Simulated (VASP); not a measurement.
# C (a cell with a defect) in VASP: notebook

The runs below take C (a cell with a defect) through single point, with PBE.

All numbers are computed with VASP 6.6.1; they aren't measurements. Logs are shortened: lines on timing, memory, paths and dates and some standing lists are left out, and cuts for length are marked.

**1. The cell of the first run**

The cell holds a defect, 15 atoms: a = 5.051 Å, b = 5.051 Å, c = 5.051 Å, α = 60.00°, β = 60.00°, γ = 60.00°.

**2. Single point, PBE**

Contents of INCAR:

```
SYSTEM = C
  PREC = Accurate
  ENCUT = 520
  EDIFF = 1E-6
  ISMEAR = 0
  SIGMA = 0.05
  LREAL = Auto
  LASPH = .True.
  NELM = 80
  ALGO = Normal
  ISIF = 2
  LWAVE = .False.
  LCHARG = .False.
  GGA = PE
  NBANDS = 43
```

Contents of KPOINTS:

```
regular mesh
0
Gamma
  6 6 6
  0 0 0
```

Contents of POSCAR:

```
C
1.0
    3.5715485858      0.0000000000     -3.5715485858
    0.0000000000      3.5715485858     -3.5715485858
    3.5715485858      3.5715485858      0.0000000000
C
15
Direct
    0.2500000000      0.2500000000      0.2500000000
    0.2500000000      0.7500000000      0.7500000000
    0.2500000000      0.7500000000      0.2500000000
    0.7500000000      0.2500000000      0.7500000000
    0.7500000000      0.2500000000      0.2500000000
    0.7500000000      0.7500000000      0.7500000000
    0.7500000000      0.7500000000      0.2500000000
    0.1250000000      0.1250000000      0.1250000000
    0.1250000000      0.1250000000      0.6250000000
    0.1250000000      0.6250000000      0.1250000000
    0.1650069881      0.6250000000      0.6049965060
    0.6250000000      0.1250000000      0.1250000000
    0.6250000000      0.1250000000      0.6250000000
    0.6250000000      0.6250000000      0.1250000000
    0.6250000000      0.6250000000      0.6250000000
```

Potentials or basis: VASP PAW PBE potentials, release 64 (C).

On the command line:

```sh
> cat potpaw_PBE.64/C/POTCAR > POTCAR
> mpirun -np 1 vasp_std > vasp.out
```

OUTCAR:

```text
SYSTEM = C
   PREC = Accurate
   ENCUT = 520
   EDIFF = 1E-6
   ISMEAR = 0
   LREAL = Auto
   LASPH = .True.
   NELM = 80
   ISIF = 2
   GGA = PE

 ion  position               nearest neighbor table
   1  0.250  0.250  0.250-   8 1.55   9 1.55  10 1.55  12 1.55
   2  0.250  0.750  0.750-  11 1.47  10 1.55   9 1.55  15 1.55
   3  0.250  0.750  0.250-  11 1.47  10 1.55   8 1.55  14 1.55
   4  0.750  0.250  0.750-   9 1.55  12 1.55  13 1.55  15 1.55
   5  0.750  0.250  0.250-   8 1.55  12 1.55  13 1.55  14 1.55
   6  0.750  0.750  0.750-  13 1.55  14 1.55  15 1.55  11 1.71
   7  0.750  0.750  0.250-  10 1.55  12 1.55  14 1.55  15 1.55
   8  0.125  0.125  0.125-   1 1.55   3 1.55   5 1.55
   9  0.125  0.125  0.625-   1 1.55   2 1.55   4 1.55
  10  0.125  0.625  0.125-   1 1.55   2 1.55   3 1.55   7 1.55
  11  0.165  0.625  0.605-   2 1.47   3 1.47   6 1.71
  12  0.625  0.125  0.125-   1 1.55   4 1.55   5 1.55   7 1.55
  13  0.625  0.125  0.625-   4 1.55   5 1.55   6 1.55
  14  0.625  0.625  0.125-   3 1.55   5 1.55   6 1.55   7 1.55
  15  0.625  0.625  0.625-   2 1.55   4 1.55   6 1.55   7 1.55

  LATTYP: Found a face centered cubic cell.
 ALAT       =     7.1430971716

  Lattice vectors:

 A1 = (   3.5715485858,   0.0000000000,  -3.5715485858)
 A2 = (   0.0000000000,   3.5715485858,  -3.5715485858)
 A3 = (   3.5715485858,   3.5715485858,   0.0000000000)

Analysis of symmetry for initial positions (statically):
=====================================================================
 Subroutine PRICEL returns:
 Original cell was already a primitive cell.

 Routine SETGRP: Setting up the symmetry group for a
 face centered cubic supercell.

 Subroutine GETGRP returns: Found  2 space group operations
 (whereof  2 operations were pure point group operations)
 out of a pool of 48 trial point group operations.

The static configuration has the point symmetry C_1h.

Analysis of symmetry for dynamics (positions and initial velocities):
=====================================================================
 Subroutine PRICEL returns:
 Original cell was already a primitive cell.

 Routine SETGRP: Setting up the symmetry group for a
 face centered cubic supercell.

 Subroutine GETGRP returns: Found  2 space group operations
 (whereof  2 operations were pure point group operations)
 out of a pool of 48 trial point group operations.

The dynamic configuration has the point symmetry C_1h.

 Subroutine INISYM returns: Found  2 space group operations
 (whereof  2 operations are pure point group operations),
 and found     1 'primitive' translations

----------------------------------------------------------------------------------------

                                     Primitive cell

  volume of cell :      91.1171

  direct lattice vectors                    reciprocal lattice vectors
     3.571548586  0.000000000 -3.571548586     0.139995296 -0.139995296 -0.139995296
     0.000000000  3.571548586 -3.571548586    -0.139995296  0.139995296 -0.139995296
     3.571548586  3.571548586  0.000000000     0.139995296  0.139995296  0.139995296

  length of vectors
     5.050932449  5.050932449  5.050932449     0.242478965  0.242478965  0.242478965

  position of ions in fractional coordinates (direct lattice)
     0.250000000  0.250000000  0.250000000
     0.250000000  0.750000000  0.750000000
     0.250000000  0.750000000  0.250000000
     0.750000000  0.250000000  0.750000000
     0.750000000  0.250000000  0.250000000
     0.750000000  0.750000000  0.750000000
     0.750000000  0.750000000  0.250000000
     0.125000000  0.125000000  0.125000000
     0.125000000  0.125000000  0.625000000
     0.125000000  0.625000000  0.125000000
     0.165006988  0.625000000  0.604996506
     0.625000000  0.125000000  0.125000000
     0.625000000  0.125000000  0.625000000
     0.625000000  0.625000000  0.125000000
     0.625000000  0.625000000  0.625000000

  ion indices of the primitive-cell ions
   primitive index   ion index
                 1           1
                 2           2
                 3           3
                 4           4
                 5           5
                 6           6
                 7           7
                 8           8
                 9           9
                10          10
                11          11
                12          12
                13          13
                14          14
                15          15

----------------------------------------------------------------------------------------

 KPOINTS: regular mesh

Automatic generation of k-mesh.
 Grid dimensions read from file:
 generate k-points for:    6    6    6

 Generating k-lattice:

  Cartesian coordinates                     Fractional coordinates (reciprocal lattice)
     0.023332549 -0.023332549 -0.023332549     0.166666667  0.000000000  0.000000000
    -0.023332549  0.023332549 -0.023332549     0.000000000  0.166666667  0.000000000
     0.023332549  0.023332549  0.023332549     0.000000000  0.000000000  0.166666667

  Length of vectors
     0.040413161  0.040413161  0.040413161

  Shift w.r.t. Gamma in fractional coordinates (k-lattice)
     0.000000000  0.000000000  0.000000000

 Subroutine IBZKPT returns following result:
 ===========================================

 Found     68 irreducible k-points:

 Following reciprocal coordinates:
            Coordinates               Weight
  0.000000  0.000000  0.000000      1.000000
  0.166667  0.000000  0.000000      2.000000
  0.000000  0.166667  0.000000      2.000000
  0.000000  0.000000  0.166667      4.000000
  0.333333  0.000000  0.000000      2.000000
  0.000000  0.333333  0.000000      2.000000
[... 16 lines left out ...]
  0.166667  0.166667 -0.333333      4.000000
  0.500000  0.333333  0.500000      4.000000
 [... further k-points ...]
   k-points           NKPTS =     68   k-points in BZ     NKDIM =     68   number of bands    NBANDS=     43
   number of dos      NEDOS =    301   number of ions     NIONS =     15
   total plane-waves  NPLWV =  64000
   dimension x,y,z NGX =    40 NGY =   40 NGZ =   40
   dimension x,y,z NGXF=    80 NGYF=   80 NGZF=   80
   ions per type =              15
   NGX,Y,Z   is equivalent  to a cutoff of  13.17, 13.17, 13.17 a.u.
   NGXF,Y,Z  is equivalent  to a cutoff of  26.33, 26.33, 26.33 a.u.
 SYSTEM =  C
   PREC   = accura    normal or accurate (medium, high low for compatibility)
   ISTART =      0    job   : 0-new  1-cont  2-samecut
   ICHARG =      2    charge: 1-file 2-atom 10-const
   ISPIN  =      1    spin polarized calculation?
   LNONCOLLINEAR =      F non collinear calculations
   LSORBIT =      F    spin-orbit coupling
   LASPH  =      T    aspherical Exc in radial PAW
   ENCUT  =  520.0 eV  38.22 Ry    6.18 a.u.   9.39  9.39  9.39*2*pi/ulx,y,z
   NELM   =     80;   NELMIN=  2; NELMDL= -5     # of ELM steps
   EDIFF  = 0.1E-05   stopping-criterion for ELM
   LREAL  =      T    real-space projection
   EDIFFG = 0.1E-04   stopping-criterion for IOM
   NSW    =      0    number of steps for IOM
   IBRION =     -1    ionic relax: 0-MD 1-quasi-New 2-CG
   NFREE  =      0    steps in history (QN), initial steepest desc. (CG)
   ISIF   =      2    stress and relaxation
   ISYM   =      2    0-nonsym 1-usesym 2-fastsym
   POTIM  = 0.5000    time-step for ionic-motion
   TEBEG  =    0.0;   TEEND  =   0.0 temperature during run
   PSTRESS=    0.0 pullay stress
   NELECT =      60.0000    total number of electrons
   NUPDOWN=      -1.0000    fix difference up-down
   EMIN   =  10.00;   EMAX   =-10.00  energy-range for DOS
   EFERMI =   0.00;   METHOD = LEGACY
   ISMEAR =     0;   SIGMA  =   0.05  broadening in eV -4-tet -1-fermi 0-gaus
   EFERMI_NEDOS =   21; number of points for ismear=-14 and -15
   IALGO  =     38    algorithm
   IMIX   =      4    mixing-type and parameters
     AMIX     =   0.40;   BMIX     =  1.00
     AMIX_MAG =   1.60;   BMIX_MAG =  1.00
  volume/ion in A,a.u.               =       6.07        40.99
  Fermi-wavevector in a.u.,A,eV,Ry     =   1.424269  2.691478 27.599992  2.028542
  Thomas-Fermi vector in A             =   2.544778
   LORBIT       =      0    0 simple, 1 ext, 2 COOP (PROOUT), +10 PAW based schemes
   GGA     = PE    functional components
   LHFCALC =     F    Hartree Fock is set to
   AEXX    =    0.0000 exact exchange contribution
   IVDW    =     0    specifies the selected vdW correction
   LEPSILON=     F    determine dielectric tensor
   LRPA    =     F    only Hartree local field effects (RPA)
 non-spin polarized calculation
 Gauss-broadening in eV      SIGMA  =   0.05
  energy-cutoff  :      520.00
  volume of cell :       91.12
 maximum number of plane-waves:      2475
 NGX is ok and might be reduce to    40

 number of electron      59.9999996 magnetization

 Free energy of the ion-electron system (eV)
  ---------------------------------------------------
  ext. energy  EPLUGINS =         0.00000000
  ---------------------------------------------------
  free energy    TOTEN  =      -130.11148590 eV

  energy without entropy =     -130.10844464  energy(sigma->0) =     -130.10996527

 E-fermi :   9.7152     XC(G=0): -12.9221

 val. band max:        9.7091054488   @ k =  -0.3333   0.3333   0.5000
 cond. band min:       9.7181610147   @ k =   0.1667  -0.3333   0.3333
 fundamental gap:      0.0090555658
 Fermi energy:         9.7151926072

 k-point     1 :       0.0000    0.0000    0.0000
  band No.  band energies     occupation
      1     -12.2394      2.00000
      2      -6.9826      2.00000
      3      -6.9157      2.00000
      4      -6.6561      2.00000
      5      -5.9767      2.00000
      6      -4.5356      2.00000
[... 1069 lines left out ...]
     41      17.8024      0.00000
     42      17.9606      0.00000

 [... further k-points ...]

 [bands above 42 left out]

------------------------ aborting loop because EDIFF is reached ----------------------------------------

  FORCE on cell =-STRESS in cart. coord.  units (eV):
  Direction    XX          YY          ZZ          XY          YZ          ZX
  --------------------------------------------------------------------------------------
  -------------------------------------------------------------------------------------
  Total       -3.7497347     -3.7497347      0.8228167      1.5624805     -0.2628000      0.2628006
  in kB      -65.9343063    -65.9343063     14.4681834     27.4742287     -4.6210036      4.6210142
  external PRESSURE =     -39.1334764 kB  Pullay stress =       0.0000000 kB

 VOLUME and BASIS-vectors are now :
 -----------------------------------------------------------------------------
  energy-cutoff  :      520.00
  volume of cell :       91.12
      direct lattice vectors                 reciprocal lattice vectors
     3.571548586  0.000000000 -3.571548586     0.139995296 -0.139995296 -0.139995296
     0.000000000  3.571548586 -3.571548586    -0.139995296  0.139995296 -0.139995296
     3.571548586  3.571548586  0.000000000     0.139995296  0.139995296  0.139995296

 POSITION                                       TOTAL-FORCE (eV/Angst)
 -----------------------------------------------------------------------------------
      1.78577      1.78577     -1.78577         0.036590     -0.036590     -0.737786
      3.57155      5.35732     -3.57155         1.466816      0.066721     -1.303522
      1.78577      3.57155     -3.57155        -0.066721     -1.466816     -1.303522
      5.35732      3.57155     -3.57155         0.030536      0.665640     -0.051309
      3.57155      1.78577     -3.57155        -0.665640     -0.030536     -0.051309
      5.35732      5.35732     -5.35732         0.313053     -0.313053     -0.046821
      3.57155      3.57155     -5.35732        -0.028989      0.028989      0.038854
      0.89289      0.89289     -0.89289         1.618358      1.688720      1.908571
      2.67866      2.67866     -0.89289        -1.688720     -1.618358      1.908571
      0.89289      2.67866     -2.67866        -0.063358      0.063358      0.380311
      2.75010      4.39299     -2.82155        -3.332785      3.332785      2.616322
      2.67866      0.89289     -2.67866         0.038948     -0.038948      0.028338
      4.46444      2.67866     -2.67866         1.717229     -1.717229     -1.918081
      2.67866      2.67866     -4.46444        -0.090783     -0.715467     -0.734309
      4.46444      4.46444     -4.46444         0.715467      0.090783     -0.734309
 -----------------------------------------------------------------------------------
    total drift:                               -0.002491      0.002491      0.000026

  FREE ENERGIE OF THE ION-ELECTRON SYSTEM (eV)
  ---------------------------------------------------
  free  energy   TOTEN  =      -130.1114859049 eV

  energy  without entropy=     -130.1084446399  energy(sigma->0) =     -130.10996527
```

Run time: 8.2 min. Hardware: 1 thread of Intel Xeon 6975P-C (Granite Rapids), shared host; peak memory 0.31 GiB.

Results:

```
Free energy            : -130.1115 eV
Pressure               : -3.9 GPa
Largest force          : 5.391 eV/Å
Band gap on the k mesh : zero (bands 30 and 31 overlap by 1.86 eV)
```

Forces in eV/Å, atoms in the order of the input:
```
C    0.037 -0.037 -0.738
C    1.467  0.067 -1.304
C   -0.067 -1.467 -1.304
C    0.031  0.666 -0.051
C   -0.666 -0.031 -0.051
C    0.313 -0.313 -0.047
C   -0.029  0.029  0.039
C    1.618  1.689  1.909
C   -1.689 -1.618  1.909
C   -0.063  0.063  0.380
C   -3.333  3.333  2.616
C    0.039 -0.039  0.028
C    1.717 -1.717 -1.918
C   -0.091 -0.715 -0.734
C    0.715  0.091 -0.734
```

Stress tensor (GPa, compression positive):
```
-6.59  2.75  0.46
 2.75 -6.59 -0.46
 0.46 -0.46  1.45
```

Levels at points of the mesh, in eV from the Fermi level:
| k point | band 28 | band 29 | band 30 | band 31 | band 32 | band 33 |
| --- | --- | --- | --- | --- | --- | --- |
| (0.00, 0.00, 0.00) | -2.03 | -1.87 | 1.57 | 1.67 | 1.97 | 3.56 |
| (0.50, 0.00, 0.00) | -2.62 | -2.60 | -2.09 | 1.01 | 1.02 | 4.97 |
| (0.00, 0.50, 0.00) | -3.08 | -2.26 | -1.91 | 0.98 | 1.16 | 4.55 |
| (0.00, 0.00, 0.50) | -2.74 | -2.71 | -2.14 | 0.89 | 1.32 | 4.99 |
| (0.50, 0.50, 0.00) | -3.94 | -3.14 | -2.35 | 0.40 | 0.61 | 3.80 |
| (0.00, 0.50, 0.50) | -3.67 | -3.06 | -2.03 | 0.05 | 0.58 | 3.83 |

Caveat: the cell differs from its parent crystal (atoms taken out, atom 11 moved 0.000 of the way to it and -0.175 Å across, host rigid).

[end of part 1 of 2]

The gap in the log of VASP goes by the Fermi energy; the results here count the filled bands.